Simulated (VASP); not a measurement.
Here is a VASP 6.6.1 calculation.

File INCAR:

```
SYSTEM = HfO2
ALGO = Normal
EDIFF = 1E-6
ENCUT = 600
GGA = PS
GGA_COMPAT = .False.
ISIF = 2
ISMEAR = 0
LASPH = .True.
LCHARG = .True.
LELF = .True.
LREAL = .False.
LVHAR = .True.
LWAVE = .False.
NBANDS = 18
NELM = 120
PREC = Accurate
SIGMA = 0.02
```

Contents of KPOINTS:

```
k-points
0
Gamma
  8 8 8
  0 0 0
```

POSCAR

```
HfO2
1.0
    0.0000000000      2.5222516836      2.5222516836
    2.5222516836      0.0000000000      2.5222516836
    2.5222516836      2.5222516836      0.0000000000
Hf O
1 2
Direct
    0.0000000000      0.0000000000      0.0000000000
    0.2500000000      0.2500000000      0.2500000000
    0.7500000000      0.7500000000      0.7500000000
```

Potentials or basis: VASP PAW PBE potentials, release 64 (Hf_pv, O).

Launch:

```bash
$ cat potpaw_PBE.64/Hf_pv/POTCAR potpaw_PBE.64/O/POTCAR > POTCAR
$ mpirun -np 1 vasp_std > vasp.out
```

Task: Predict the pressure.

Result: -4.0 GPa.

Task: Estimate the band gap on the k mesh.

Result: 3.71 eV.

Caveat: the cell stands under tension; the PAW data sets were made with another functional, which shifts forces and pressure a little; spin-orbit coupling is left out, which moves the levels of the heavy elements. A k mesh can miss the band edges.

The PBEsol single point behind this (3 atoms in its input) took 17 s (wall time) on one MPI rank of Intel Xeon (Emerald Rapids). The host was shared with other jobs.
